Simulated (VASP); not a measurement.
Write the native input for VASP 6.6.1 that does the following.

```
Task                   : relaxation of the atoms
Functional             : LDA
Potentials or basis    : VASP PAW LDA potentials, release 64 (Sn_d, O)
Cutoff                 : 520 eV
k mesh                 : 6 × 6 × 10
Occupations            : gaussian, width 0.05 eV
Spin                   : no spin polarisation
Dipole correction      : no
Further INCAR settings : ALGO = Normal; EDIFF = 1e-06; IBRION = 2; EDIFFG = -0.01; NSW = 50
```

The structure of SnO2 lies in POSCAR:

```
SnO2
1.0
    4.9773773159      0.0000000000      0.0000000000
    0.0000000000      4.4123282784      0.0000000000
    0.0000000000      0.0000000000      2.9806269245
Sn O
2 4
Direct
    0.5000000000      0.5000000000      0.5000000000
    0.0000000000      0.0000000000      0.0000000000
    0.3059833077      0.3061758397      0.0000000000
    0.8059833077      0.1938241603      0.5000000000
    0.1940166923      0.8061758397      0.5000000000
    0.6940166923      0.6938241603      0.0000000000
```

These files were run (other wordings do the same):

INCAR

```
SYSTEM = SnO2
PREC     = Accurate       ! precision mode
ENCUT    = 520            ! plane-wave cutoff, eV
EDIFF    = 1E-6           ! SCF threshold, eV
ISMEAR   = 0              ! smearing method
SIGMA    = 0.05           ! smearing width, eV
LREAL    = .False.        ! projectors in reciprocal space
LASPH    = .True.         ! aspherical terms in the spheres
NELM     = 80             ! most SCF steps
ALGO     = Normal         ! electronic algorithm
ISIF     = 2              ! what is computed and relaxed
LWAVE    = .False.        ! write WAVECAR
LCHARG   = .False.        ! write CHGCAR
IBRION   = 2              ! ionic algorithm
NSW      = 50             ! ionic steps
EDIFFG   = -0.01          ! ionic threshold
KPAR     = 2
```

KPOINTS

```
regular mesh
0
Gamma
  6 6 10
  0 0 0
```

Potentials or basis: VASP PAW LDA potentials, release 64 (Sn_d, O).

The run is started by

```sh
$ cat potpaw_LDA.64/Sn_d/POTCAR potpaw_LDA.64/O/POTCAR > POTCAR
$ mpirun -np 2 vasp_std > vasp.out
```

It gave:

```
Energy gained by relaxing    : 27.7 meV/atom
Ionic steps                  : 18
Pressure after relaxing      : 20.0 GPa
Largest force after relaxing : 0.004 eV/Å
Band gap on the k mesh       : 2.52 eV (least direct gap 2.63 eV)
```

Caveat: spin-orbit coupling is left out, which moves the levels of the heavy elements.

It took 7.8 min on 2 MPI ranks on AMD EPYC 9R45 96-Core Processor (Zen 5) (shared host), peak memory 0.24 GiB a rank.
